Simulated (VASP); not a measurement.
# CoSn2 (I4/mcm) in VASP: further runs

Runs on CoSn2. Level: PBEsol. Tasks: single point.

Program: VASP 6.6.1. These are calculated values, not measurements. Logs are shortened: lines on timing, memory, paths and dates and some standing lists are left out, and cuts for length are marked.

**1. The cell of the first run**

The structure is tetragonal, space group I4/mcm (No. 140). Conventional cell: a = 6.365 Å, b = 6.365 Å, c = 5.457 Å, α = 90.00°, β = 90.00°, γ = 90.00°. Within 3.6 Å of Co (site symmetry 422) lie 2 Co at 2.73 Å and 8 Sn at 2.76 Å. Within 3.6 Å of Sn (site symmetry m2m) lie 4 Co at 2.76 Å and 11 Sn at 2.84 to 3.39 Å.

**2. Single point, PBEsol**

The input, INCAR:

```
SYSTEM = CoSn2
PREC = Accurate ; ENCUT = 520
EDIFF = 1E-6 ; ISMEAR = 0
SIGMA = 0.1 ; LREAL = .False.
LASPH = .True. ; NELM = 100
ALGO = Fast ; ISIF = 2
LWAVE = .False. ; LCHARG = .False.
GGA = PS ; NBANDS = 46
```

The input, KPOINTS:

```
regular mesh
0
Gamma
  12 12 12
  0 0 0
```

The input, POSCAR:

```
CoSn2
1.0
   -3.1825000000      3.1825000000      2.7285000000
    3.1825000000     -3.1825000000      2.7285000000
    3.1825000000      3.1825000000     -2.7285000000
Co Sn
2 4
Direct
    0.2500000000      0.2500000000      0.0000000000
    0.7500000000      0.7500000000      0.0000000000
    0.6580000000      0.1580000000      0.8160000000
    0.1580000000      0.3420000000      0.5000000000
    0.3420000000      0.8420000000      0.1840000000
    0.8420000000      0.6580000000      0.5000000000
```

Potentials or basis: VASP PAW PBE potentials, release 64 (Co, Sn_d).

On the command line:

```sh
$ cat potpaw_PBE.64/Co/POTCAR potpaw_PBE.64/Sn_d/POTCAR > POTCAR
$ mpirun -np 1 vasp_std > vasp.out
```

OUTCAR:

```text
SYSTEM = CoSn2
   PREC = Accurate
   ENCUT = 520
   EDIFF = 1E-6
   ISMEAR = 0
   LREAL = .False.
   LASPH = .True.
   NELM = 100
   ISIF = 2
   GGA = PS

 ion  position               nearest neighbor table
   1  0.250  0.250  0.000-   2 2.73   2 2.73   6 2.76   3 2.76   4 2.76   5 2.76   4 2.76   6 2.76
                             3 2.76   5 2.76
   2  0.750  0.750  0.000-   1 2.73   1 2.73   5 2.76   3 2.76   5 2.76   6 2.76   6 2.76   3 2.76
                             4 2.76   4 2.76
   3  0.658  0.158  0.816-   1 2.76   2 2.76   1 2.76   2 2.76   5 2.84   5 3.19   5 3.19   6 3.39
                             4 3.39   4 3.39   6 3.39   6 3.39   4 3.39   4 3.39   6 3.39
   4  0.158  0.342  0.500-   2 2.76   1 2.76   1 2.76   2 2.76   6 2.84   6 3.19   6 3.19   5 3.39
                             3 3.39   3 3.39   5 3.39   5 3.39   5 3.39   3 3.39   3 3.39
   5  0.342  0.842  0.184-   1 2.76   2 2.76   1 2.76   2 2.76   3 2.84   3 3.19   3 3.19   6 3.39
                             4 3.39   6 3.39   4 3.39   4 3.39   6 3.39   6 3.39   4 3.39
   6  0.842  0.658  0.500-   1 2.76   2 2.76   2 2.76   1 2.76   4 2.84   4 3.19   4 3.19   5 3.39
                             3 3.39   3 3.39   5 3.39   5 3.39   5 3.39   3 3.39   3 3.39

  LATTYP: Found a body centered tetragonal cell.
 ALAT       =     6.3650000000
 C/A-ratio  =     0.8573448547

  Lattice vectors:

 A1 = (  -3.1825000000,   3.1825000000,   2.7285000000)
 A2 = (   3.1825000000,  -3.1825000000,   2.7285000000)
 A3 = (   3.1825000000,   3.1825000000,  -2.7285000000)

Analysis of symmetry for initial positions (statically):
=====================================================================
 Subroutine PRICEL returns:
 Original cell was already a primitive cell.

 Routine SETGRP: Setting up the symmetry group for a
 body centered tetragonal supercell.

 Subroutine GETGRP returns: Found 16 space group operations
 (whereof  8 operations were pure point group operations)
 out of a pool of 16 trial point group operations.

The static configuration has the point symmetry C_4h.
 The point group associated with its full space group is D_4h.

Analysis of symmetry for dynamics (positions and initial velocities):
=====================================================================
 Subroutine PRICEL returns:
 Original cell was already a primitive cell.

 Routine SETGRP: Setting up the symmetry group for a
 body centered tetragonal supercell.

 Subroutine GETGRP returns: Found 16 space group operations
 (whereof  8 operations were pure point group operations)
 out of a pool of 16 trial point group operations.

The dynamic configuration has the point symmetry C_4h.
 The point group associated with its full space group is D_4h.

 Subroutine INISYM returns: Found 16 space group operations
 (whereof  8 operations are pure point group operations),
 and found     1 'primitive' translations

----------------------------------------------------------------------------------------

                                     Primitive cell

  volume of cell :     110.5403

  direct lattice vectors                    reciprocal lattice vectors
    -3.182500000  3.182500000  2.728500000     0.000000000  0.157109191  0.183250870
     3.182500000 -3.182500000  2.728500000     0.157109191  0.000000000  0.183250870
     3.182500000  3.182500000 -2.728500000     0.157109191  0.157109191  0.000000000

  length of vectors
     5.263204798  5.263204798  5.263204798     0.241379741  0.241379741  0.222185949

  position of ions in fractional coordinates (direct lattice)
     0.250000000  0.250000000  0.000000000
     0.750000000  0.750000000  0.000000000
     0.658000000  0.158000000  0.816000000
     0.158000000  0.342000000  0.500000000
     0.342000000  0.842000000  0.184000000
     0.842000000  0.658000000  0.500000000

  ion indices of the primitive-cell ions
   primitive index   ion index
                 1           1
                 2           2
                 3           3
                 4           4
                 5           5
                 6           6

----------------------------------------------------------------------------------------

 KPOINTS: regular mesh

Automatic generation of k-mesh.
 Grid dimensions read from file:
 generate k-points for:   12   12   12

 Generating k-lattice:

  Cartesian coordinates                     Fractional coordinates (reciprocal lattice)
     0.000000000  0.013092433  0.015270906     0.083333333  0.000000000 -0.000000000
     0.013092433  0.000000000  0.015270906     0.000000000  0.083333333 -0.000000000
     0.013092433  0.013092433  0.000000000     0.000000000  0.000000000  0.083333333

  Length of vectors
     0.020114978  0.020114978  0.018515496

  Shift w.r.t. Gamma in fractional coordinates (k-lattice)
     0.000000000  0.000000000  0.000000000

 Subroutine IBZKPT returns following result:
 ===========================================

 Found    163 irreducible k-points:

 Following reciprocal coordinates:
            Coordinates               Weight
  0.000000  0.000000  0.000000      1.000000
  0.083333 -0.000000  0.000000      8.000000
  0.166667  0.000000  0.000000      8.000000
  0.250000  0.000000  0.000000      8.000000
  0.333333 -0.000000  0.000000      8.000000
  0.416667  0.000000  0.000000      8.000000
[... 16 lines left out ...]
  0.500000  0.166667  0.000000     16.000000
 -0.416667  0.166667 -0.000000     16.000000
 [... further k-points ...]
   k-points           NKPTS =    163   k-points in BZ     NKDIM =    163   number of bands    NBANDS=     46
   number of dos      NEDOS =    301   number of ions     NIONS =      6
   total plane-waves  NPLWV =  64000
   dimension x,y,z NGX =    40 NGY =   40 NGZ =   40
   dimension x,y,z NGXF=    80 NGYF=   80 NGZF=   80
   ions per type =               2   4
   NGX,Y,Z   is equivalent  to a cutoff of  12.63, 12.63, 12.63 a.u.
   NGXF,Y,Z  is equivalent  to a cutoff of  25.27, 25.27, 25.27 a.u.
 SYSTEM =  CoSn2
   PREC   = accura    normal or accurate (medium, high low for compatibility)
   ISTART =      0    job   : 0-new  1-cont  2-samecut
   ICHARG =      2    charge: 1-file 2-atom 10-const
   ISPIN  =      1    spin polarized calculation?
   LNONCOLLINEAR =      F non collinear calculations
   LSORBIT =      F    spin-orbit coupling
   LASPH  =      T    aspherical Exc in radial PAW
   ENCUT  =  520.0 eV  38.22 Ry    6.18 a.u.   9.79  9.79  9.79*2*pi/ulx,y,z
   NELM   =    100;   NELMIN=  2; NELMDL= -5     # of ELM steps
   EDIFF  = 0.1E-05   stopping-criterion for ELM
   LREAL  =      F    real-space projection
   EDIFFG = 0.1E-04   stopping-criterion for IOM
   NSW    =      0    number of steps for IOM
   IBRION =     -1    ionic relax: 0-MD 1-quasi-New 2-CG
   NFREE  =      0    steps in history (QN), initial steepest desc. (CG)
   ISIF   =      2    stress and relaxation
   ISYM   =      2    0-nonsym 1-usesym 2-fastsym
   POTIM  = 0.5000    time-step for ionic-motion
   TEBEG  =    0.0;   TEEND  =   0.0 temperature during run
   PSTRESS=    0.0 pullay stress
   NELECT =      74.0000    total number of electrons
   NUPDOWN=      -1.0000    fix difference up-down
   EMIN   =  10.00;   EMAX   =-10.00  energy-range for DOS
   EFERMI =   0.00;   METHOD = LEGACY
   ISMEAR =     0;   SIGMA  =   0.10  broadening in eV -4-tet -1-fermi 0-gaus
   EFERMI_NEDOS =   21; number of points for ismear=-14 and -15
   IALGO  =     68    algorithm
   IMIX   =      4    mixing-type and parameters
     AMIX     =   0.40;   BMIX     =  1.00
     AMIX_MAG =   1.60;   BMIX_MAG =  1.00
  volume/ion in A,a.u.               =      18.42       124.33
  Fermi-wavevector in a.u.,A,eV,Ry     =   1.432117  2.706309 27.904990  2.050959
  Thomas-Fermi vector in A             =   2.551779
   LORBIT       =      0    0 simple, 1 ext, 2 COOP (PROOUT), +10 PAW based schemes
   GGA     = PS    functional components
   LHFCALC =     F    Hartree Fock is set to
   AEXX    =    0.0000 exact exchange contribution
   IVDW    =     0    specifies the selected vdW correction
   LEPSILON=     F    determine dielectric tensor
   LRPA    =     F    only Hartree local field effects (RPA)
 non-spin polarized calculation
 RMM-DIIS sequential band-by-band and
 Gauss-broadening in eV      SIGMA  =   0.10
  energy-cutoff  :      520.00
  volume of cell :      110.54
 maximum number of plane-waves:      3023
   NGX = 19   NGY = 19   NGZ = 19

 number of electron      74.0000012 magnetization

 Free energy of the ion-electron system (eV)
  ---------------------------------------------------
  ext. energy  EPLUGINS =         0.00000000
  ---------------------------------------------------
  free energy    TOTEN  =       -33.11333148 eV

  energy without entropy =      -33.09608255  energy(sigma->0) =      -33.10470702

 E-fermi :  10.2917     XC(G=0): -11.9100

 val. band max:       10.2886530113   @ k =  -0.4167   0.5000   0.3333
 cond. band min:      10.2934126316   @ k =  -0.4167   0.4167   0.3333
 fundamental gap:      0.0047596203
 Fermi energy:        10.2917040310

 k-point     1 :       0.0000    0.0000    0.0000
  band No.  band energies     occupation
      1     -11.2047      2.00000
      2     -11.1743      2.00000
      3     -11.1377      2.00000
      4     -11.1113      2.00000
      5     -11.1113      2.00000
      6     -11.1102      2.00000
[... 38 lines left out ...]
     45      15.4712      0.00000
     46      15.4727      0.00000

 k-point     2 :       0.0833   -0.0000    0.0000
  band No.  band energies     occupation
      1     -11.2071      2.00000
      2     -11.1804      2.00000
      3     -11.1458      2.00000
      4     -11.1122      2.00000
      5     -11.1089      2.00000
      6     -11.1053      2.00000
[... 38 lines left out ...]
     45      15.5285      0.00000
     46      15.6734      0.00000

 k-point     3 :       0.1667    0.0000    0.0000
  band No.  band energies     occupation
      1     -11.2135      2.00000
      2     -11.1941      2.00000
      3     -11.1628      2.00000
      4     -11.1111      2.00000
      5     -11.1006      2.00000
      6     -11.0911      2.00000
[... 1018 lines left out ...]
     45      15.0337      0.00000
     46      15.4776      0.00000

 k-point    24 :      -0.4167    0.1667   -0.0000
  band No.  band energies     occupation
      1     -11.2360      2.00000
      2     -11.2143      2.00000
      3     -11.1834      2.00000
      4     -11.1094      2.00000
      5     -11.0863      2.00000
      6     -11.0746      2.00000
[... 38 lines left out ...]
     45      15.0404      0.00000
     46      16.0716      0.00000

 [... further k-points ...]

------------------------ aborting loop because EDIFF is reached ----------------------------------------

  FORCE on cell =-STRESS in cart. coord.  units (eV):
  Direction    XX          YY          ZZ          XY          YZ          ZX
  --------------------------------------------------------------------------------------
  -------------------------------------------------------------------------------------
  Total       -2.7474036     -2.7474036     -3.0177498      0.0000000      0.0000000      0.0000000
  in kB      -39.8210104    -39.8210104    -43.7394219      0.0000000      0.0000000      0.0000000
  external PRESSURE =     -41.1271475 kB  Pullay stress =       0.0000000 kB

 VOLUME and BASIS-vectors are now :
 -----------------------------------------------------------------------------
  energy-cutoff  :      520.00
  volume of cell :      110.54
      direct lattice vectors                 reciprocal lattice vectors
    -3.182500000  3.182500000  2.728500000     0.000000000  0.157109191  0.183250870
     3.182500000 -3.182500000  2.728500000     0.157109191  0.000000000  0.183250870
     3.182500000  3.182500000 -2.728500000     0.157109191  0.157109191  0.000000000

 POSITION                                       TOTAL-FORCE (eV/Angst)
 -----------------------------------------------------------------------------------
      0.00000      0.00000      1.36425        -0.000000     -0.000000      0.000000
      0.00000      0.00000      4.09275        -0.000000     -0.000000      0.000000
      1.00567      4.18817      0.00000         0.609760      0.609760     -0.000000
      2.17683      1.00567      0.00000        -0.609760      0.609760      0.000000
      2.17683     -1.00567      2.72850        -0.609760     -0.609760      0.000000
      1.00567      2.17683      2.72850         0.609760     -0.609760      0.000000
 -----------------------------------------------------------------------------------
    total drift:                                0.000000      0.000000     -0.000000

  FREE ENERGIE OF THE ION-ELECTRON SYSTEM (eV)
  ---------------------------------------------------
  free  energy   TOTEN  =       -33.1133314778 eV

  energy  without entropy=      -33.0960825536  energy(sigma->0) =      -33.10470702
```

Run time: 8.5 min. Hardware: 1 thread of Intel Xeon 6975P-C (Granite Rapids), shared host; peak memory 0.71 GiB.

What came out:

- Free energy: -33.1133 eV
- Pressure: -4.1 GPa
- Largest force: 0.862 eV/Å
- Band gap on the k mesh: zero (bands 37 and 38 overlap by 1.40 eV)

Forces on the atoms (eV/Å):
```
Co   0.000  0.000  0.000
Co   0.000  0.000  0.000
Sn   0.610  0.610  0.000
Sn  -0.610  0.610  0.000
Sn  -0.610 -0.610  0.000
Sn   0.610 -0.610  0.000
```

Stress tensor (GPa, compression positive):
```
-3.98  0.00  0.00
 0.00 -3.98  0.00
 0.00  0.00 -4.37
```

Caveat: the cell stands under tension; the PAW data sets were made with another functional, which shifts forces and pressure a little; spin-orbit coupling is left out, which moves the levels of the heavy elements; the run has no spin polarisation. Spin polarisation is off, so any magnetic state and its effect on volume and gap are missing.

**3. Single point, PBEsol**

The input, INCAR:

```
ALGO = Normal
EDIFF = 1E-6
ENCUT = 690
GGA = PS
GGA_COMPAT = F
ISIF = 2
ISMEAR = 0
LASPH = T
LCHARG = F
LREAL = F
LWAVE = F
NBANDS = 54
NELM = 120
PREC = Accurate
SIGMA = 0.1
```

The input, KPOINTS:

```
k-points
0
Gamma
  1 1 1
```

POSCAR is that of step 2.

Potentials or basis: VASP PAW PBE potentials, release 64 (Co_sv, Sn_d).

On the command line:

```sh
$ cat potpaw_PBE.64/Co_sv/POTCAR potpaw_PBE.64/Sn_d/POTCAR > POTCAR
$ mpirun -np 1 vasp_gam > vasp.out
```

Run time: 18 s. Hardware: 1 thread of Intel Xeon 6975P-C (Granite Rapids), shared host; peak memory 0.31 GiB.

Results (log left out):

| Quantity | Value |
| --- | --- |
| Free energy | -27.0033 eV |
| Pressure | 2.7 GPa |
| Largest force | 0.852 eV/Å |
| Band gap on the k mesh | zero (filled and empty bands touch) |

Forces in eV/Å, atoms in the order of the input:
```
Co   0.000  0.000  0.000
Co   0.000  0.000  0.000
Sn   0.603  0.603  0.000
Sn  -0.603  0.603  0.000
Sn  -0.603 -0.603  0.000
Sn   0.603 -0.603  0.000
```

Stress tensor (GPa, compression positive):
```
-2.92  0.00  0.00
 0.00 -2.92  0.00
 0.00  0.00 13.83
```

Levels at points of the mesh, in eV from the Fermi level:
| k point | band 43 | band 44 | band 45 | band 46 | band 47 | band 48 | band 49 | band 50 |
| --- | --- | --- | --- | --- | --- | --- | --- | --- |
| (0.00, 0.00, 0.00) | -0.10 | -0.04 | -0.04 | -0.03 | 1.05 | 1.46 | 1.46 | 1.74 |

Caveat: the k points lie up to 1.52 Å⁻¹ apart, too coarse for converged energies, forces and pressures; the PAW data sets were made with another functional, which shifts forces and pressure a little; spin-orbit coupling is left out, which moves the levels of the heavy elements; the run has no spin polarisation. Spin polarisation is off, so any magnetic state and its effect on volume and gap are missing.

The gap in the log of VASP goes by the Fermi energy; the results here count the filled bands.